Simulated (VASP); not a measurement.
# MgCd3O4 (Pm-3m) in VASP: relaxation of cell and atoms with PBE

Aim: the relaxation of cell and atoms of MgCd3O4 with PBE.

Everything below comes from runs of VASP 6.6.1. Logs are shortened: lines on timing, memory, paths and dates and some standing lists are left out, and cuts for length are marked.

**1. The cell of the first run**

Symmetry: Pm-3m, No. 221, cubic system. Conventional cell: a = 4.681 Å, b = 4.681 Å, c = 4.681 Å, α = 90.00°, β = 90.00°, γ = 90.00°. Within 3.1 Å of Mg (site symmetry m-3m) lie 6 O at 2.34 Å. Within 3.1 Å of Cd (site symmetry 4/mmm) lie 6 O at 2.34 Å. O (site symmetry 4/mmm) has 2 Mg at 2.34 Å and 4 Cd at 2.34 Å within 3.1 Å. Within 3.1 Å of O (site symmetry m-3m) lie 6 Cd at 2.34 Å.

**2. Relaxation of cell and atoms, PBE**

INCAR reads:

```
PREC = Accurate
ENCUT = 600
EDIFF = 1E-7
ISMEAR = 0
SIGMA = 0.1
LREAL = False
LASPH = True
NELM = 120
ALGO = Normal
ISIF = 3
LWAVE = False
LCHARG = False
GGA = PE
IBRION = 2
NSW = 100
EDIFFG = -0.01
GGA_COMPAT = False
NELMIN = 4
```

KPOINTS reads:

```
regular mesh
0
Gamma
  8 8 8
```

POSCAR reads:

```
MgCd3O4
1.0
    4.6810743330      0.0000000000      0.0000000000
    0.0000000000      4.6810743330      0.0000000000
    0.0000000000      0.0000000000      4.6810743330
Mg Cd O
1 3 4
Direct
    0.0000000000      0.0000000000      0.0000000000
    0.5000000000      0.0000000000      0.5000000000
    0.5000000000      0.5000000000      0.0000000000
    0.0000000000      0.5000000000      0.5000000000
    0.0000000000      0.5000000000      0.0000000000
    0.5000000000      0.5000000000      0.5000000000
    0.0000000000      0.0000000000      0.5000000000
    0.5000000000      0.0000000000      0.0000000000
```

Potentials or basis: VASP PAW PBE potentials, release 64 (Mg, Cd, O).

Run with:

```
$ cat potpaw_PBE.64/Mg/POTCAR potpaw_PBE.64/Cd/POTCAR potpaw_PBE.64/O/POTCAR > POTCAR
$ mpirun -np 1 vasp_std > vasp.out
```

OUTCAR:

```text
PREC = Accurate
   ENCUT = 600
   EDIFF = 1E-7
   ISMEAR = 0
   LREAL = False
   LASPH = True
   NELM = 120
   ISIF = 3
   GGA = PE
   IBRION = 2
   NSW = 100
   EDIFFG = -0.01
   NELMIN = 4

 ion  position               nearest neighbor table
   1  0.000  0.000  0.000-   5 2.34   7 2.34   8 2.34   7 2.34   5 2.34   8 2.34   2 3.31   4 3.31
                             2 3.31   3 3.31   4 3.31   3 3.31   4 3.31   2 3.31   3 3.31   4 3.31
   2  0.500  0.000  0.500-   6 2.34   7 2.34   8 2.34   8 2.34   6 2.34   7 2.34   1 3.31   3 3.31
                             1 3.31   3 3.31   4 3.31   3 3.31   3 3.31   1 3.31   4 3.31   4 3.31
   3  0.500  0.500  0.000-   5 2.34   6 2.34   8 2.34   6 2.34   8 2.34   5 2.34   2 3.31   4 3.31
                             1 3.31   1 3.31   2 3.31   2 3.31   2 3.31   1 3.31   4 3.31   4 3.31
   4  0.000  0.500  0.500-   5 2.34   6 2.34   7 2.34   5 2.34   7 2.34   6 2.34   1 3.31   3 3.31
                             1 3.31   1 3.31   2 3.31   2 3.31   1 3.31   2 3.31   3 3.31   3 3.31
   5  0.000  0.500  0.000-   1 2.34   3 2.34   4 2.34   4 2.34   1 2.34   3 2.34
   6  0.500  0.500  0.500-   2 2.34   3 2.34   4 2.34   3 2.34   2 2.34   4 2.34
   7  0.000  0.000  0.500-   1 2.34   2 2.34   4 2.34   1 2.34   4 2.34   2 2.34
   8  0.500  0.000  0.000-   1 2.34   2 2.34   3 2.34   2 2.34   3 2.34   1 2.34

  LATTYP: Found a simple cubic cell.
 ALAT       =     4.6810743330

  Lattice vectors:

 A1 = (   4.6810743330,   0.0000000000,   0.0000000000)
 A2 = (   0.0000000000,   4.6810743330,   0.0000000000)
 A3 = (   0.0000000000,   0.0000000000,   4.6810743330)

Analysis of symmetry for initial positions (statically):
=====================================================================
 Subroutine PRICEL returns:
 Original cell was already a primitive cell.

 Routine SETGRP: Setting up the symmetry group for a
 simple cubic supercell.

 Subroutine GETGRP returns: Found 48 space group operations
 (whereof 48 operations were pure point group operations)
 out of a pool of 48 trial point group operations.

The static configuration has the point symmetry O_h .

Analysis of symmetry for dynamics (positions and initial velocities):
=====================================================================
 Subroutine PRICEL returns:
 Original cell was already a primitive cell.

 Routine SETGRP: Setting up the symmetry group for a
 simple cubic supercell.

 Subroutine GETGRP returns: Found 48 space group operations
 (whereof 48 operations were pure point group operations)
 out of a pool of 48 trial point group operations.

[... 122 lines left out ...]
   PSTRESS=    0.0 pullay stress
   NELECT =      62.0000    total number of electrons
   NUPDOWN=      -1.0000    fix difference up-down
   EMIN   =  10.00;   EMAX   =-10.00  energy-range for DOS
   EFERMI =   0.00;   METHOD = LEGACY
   ISMEAR =     0;   SIGMA  =   0.10  broadening in eV -4-tet -1-fermi 0-gaus
   EFERMI_NEDOS =   21; number of points for ismear=-14 and -15
   IALGO  =     38    algorithm
   IMIX   =      4    mixing-type and parameters
     AMIX     =   0.40;   BMIX     =  1.00
     AMIX_MAG =   1.60;   BMIX_MAG =  1.00
  volume/ion in A,a.u.               =      12.82        86.53
  Fermi-wavevector in a.u.,A,eV,Ry     =   1.384182  2.615725 26.068215  1.915960
  Thomas-Fermi vector in A             =   2.508710
   LORBIT       =      0    0 simple, 1 ext, 2 COOP (PROOUT), +10 PAW based schemes
   GGA     = PE    functional components
   LHFCALC =     F    Hartree Fock is set to
   AEXX    =    0.0000 exact exchange contribution
   IVDW    =     0    specifies the selected vdW correction
   LEPSILON=     F    determine dielectric tensor
   LRPA    =     F    only Hartree local field effects (RPA)
 conjugate gradient relaxation of ions
 non-spin polarized calculation
 Gauss-broadening in eV      SIGMA  =   0.10
  energy-cutoff  :      600.00
  volume of cell :      102.57
 maximum number of plane-waves:      3454
 NGX is ok and might be reduce to    40

--------------------------------------- Ionic step        1  -------------------------------------------

 number of electron      62.0000033 magnetization

 Free energy of the ion-electron system (eV)
  ---------------------------------------------------
  ext. energy  EPLUGINS =         0.00000000
  ---------------------------------------------------
  free energy    TOTEN  =       -34.34904816 eV

  energy without entropy =      -34.34844285  energy(sigma->0) =      -34.34874551

------------------------ aborting loop because EDIFF is reached ----------------------------------------

  FORCE on cell =-STRESS in cart. coord.  units (eV):
  Direction    XX          YY          ZZ          XY          YZ          ZX
  --------------------------------------------------------------------------------------
  -------------------------------------------------------------------------------------
  Total        0.4742180      0.4742180      0.4742180     -0.0000000      0.0000000     -0.0000000
  in kB        7.4071652      7.4071652      7.4071652     -0.0000000      0.0000000     -0.0000000
  external PRESSURE =       7.4071652 kB  Pullay stress =       0.0000000 kB
[... 71 lines left out ...]
--------------------------------------- Ionic step        3  -------------------------------------------

 number of electron      62.0000036 magnetization

 Free energy of the ion-electron system (eV)
  ---------------------------------------------------
  ext. energy  EPLUGINS =         0.00000000
  ---------------------------------------------------
  free energy    TOTEN  =       -34.35034660 eV

  energy without entropy =      -34.34974018  energy(sigma->0) =      -34.35004339

 E-fermi :   2.2590     XC(G=0): -11.2117

 val. band max:        2.1654746651   @ k =   0.5000   0.5000   0.5000
 cond. band min:       2.6163218917   @ k =   0.1250   0.0000   0.0000
 fundamental gap:      0.4508472266
 Fermi energy:         2.2589533980

 k-point     1 :       0.0000    0.0000    0.0000
  band No.  band energies     occupation
      1     -15.1869      2.00000
      2     -14.5936      2.00000
      3     -14.4458      2.00000
      4     -14.4458      2.00000
      5      -4.8879      2.00000
      6      -4.8879      2.00000
[... 949 lines left out ...]
     36       9.5615      0.00000
     37       9.9337      0.00000

 [... further k-points ...]

------------------------ aborting loop because EDIFF is reached ----------------------------------------

  FORCE on cell =-STRESS in cart. coord.  units (eV):
  Direction    XX          YY          ZZ          XY          YZ          ZX
  --------------------------------------------------------------------------------------
  -------------------------------------------------------------------------------------
  Total        0.0006768      0.0006768      0.0006768      0.0000000      0.0000000      0.0000000
  in kB        0.0105139      0.0105139      0.0105139      0.0000000      0.0000000      0.0000000
  external PRESSURE =       0.0105139 kB  Pullay stress =       0.0000000 kB
[... 23 lines left out ...]
  FREE ENERGIE OF THE ION-ELECTRON SYSTEM (eV)
  ---------------------------------------------------
  free  energy   TOTEN  =       -34.3503466004 eV

  energy  without entropy=      -34.3497401841  energy(sigma->0) =      -34.35004339

 reached required accuracy - stopping structural energy minimisation
```

OSZICAR:

```text
N       E                     dE             d eps       ncg     rms          rms(c)
DAV:   1     0.583658318131E+03    0.58366E+03   -0.36569E+04  2630   0.188E+03
[... 28 lines left out ...]
DAV:   2    -0.343508167275E+02    0.48079E-02   -0.16371E-02  2922   0.103E+00    0.158E-01
DAV:   3    -0.343503929987E+02    0.42373E-03   -0.13065E-03  3022   0.420E-01    0.168E-01
DAV:   4    -0.343503577049E+02    0.35294E-04   -0.13948E-04  2916   0.789E-02    0.109E-01
DAV:   5    -0.343503462795E+02    0.11425E-04   -0.18062E-05  2745   0.309E-02    0.866E-03
DAV:   6    -0.343503464429E+02   -0.16343E-06   -0.39105E-06  3127   0.172E-02    0.307E-03
DAV:   7    -0.343503465885E+02   -0.14566E-06   -0.63555E-07  2729   0.603E-03    0.113E-03
DAV:   8    -0.343503466004E+02   -0.11893E-07   -0.37680E-08  1465   0.195E-03
   3 F= -.34350347E+02 E0= -.34350043E+02  d E =-.129844E-02
```

CONTCAR:

```text
MgCd3O4
   1.00000000000000
     4.6897097515096862    0.0000000000000000   -0.0000000000000000
    -0.0000000000000000    4.6897097515096862   -0.0000000000000000
     0.0000000000000000    0.0000000000000000    4.6897097515096862
  Mg              Cd              O
     1     3     4
Direct
     0.0000000000000000    0.0000000000000000    0.0000000000000000
     0.5000000000000000    0.0000000000000000    0.5000000000000000
     0.5000000000000000    0.5000000000000000    0.0000000000000000
     0.0000000000000000    0.5000000000000000    0.5000000000000000
     0.0000000000000000    0.5000000000000000    0.0000000000000000
     0.5000000000000000    0.5000000000000000    0.5000000000000000
     0.0000000000000000    0.0000000000000000    0.5000000000000000
     0.5000000000000000    0.0000000000000000    0.0000000000000000

  0.00000000E+00  0.00000000E+00  0.00000000E+00
  0.00000000E+00  0.00000000E+00  0.00000000E+00
  0.00000000E+00  0.00000000E+00  0.00000000E+00
  0.00000000E+00  0.00000000E+00  0.00000000E+00
  0.00000000E+00  0.00000000E+00  0.00000000E+00
  0.00000000E+00  0.00000000E+00  0.00000000E+00
  0.00000000E+00  0.00000000E+00  0.00000000E+00
  0.00000000E+00  0.00000000E+00  0.00000000E+00
```

Run time: 5.8 min. Hardware: 1 thread of Oxide Virtual Turin-like, shared host; peak memory 0.3 GiB.

Results:

| Property | Result |
| --- | --- |
| Free energy | -34.3503 eV |
| Relaxed volume | 12.89 Å³/atom |
| Relaxed cell | a = 4.690 Å, b = 4.690 Å, c = 4.690 Å, α = 90.00°, β = 90.00°, γ = 90.00° |
| Space group after relaxing (to 0.1 Å) | Pm-3m (No. 221) |
| Energy gained by relaxing | 0.2 meV/atom |
| Ionic steps | 3 |
| Pressure after relaxing | 0.0 GPa |
| Band gap on the k mesh | zero (bands 31 and 32 overlap by 0.17 eV) |

The path:
```csv
step,energy change (eV),largest force (eV/Å),pressure (GPa),volume (Å³)
1,0.0000,0.0000,0.74,102.57
2,-0.0009,0.0000,-0.39,103.46
3,-0.0013,0.0000,0.00,103.14
```

Final structure:
```
Mg Cd O
1.0
     4.68971    0.00000    0.00000
     0.00000    4.68971    0.00000
     0.00000    0.00000    4.68971
Mg Cd O
1 3 4
Direct
  0.00000 0.00000 0.00000
  0.50000 0.00000 0.50000
  0.50000 0.50000 0.00000
  0.00000 0.50000 0.50000
  0.00000 0.50000 0.00000
  0.50000 0.50000 0.50000
  0.00000 0.00000 0.50000
  0.50000 0.00000 0.00000
```

Caveat: semilocal functionals underestimate gaps, and a narrow one can read as zero.

The gap in the log of VASP goes by the Fermi energy; the results here count the filled bands.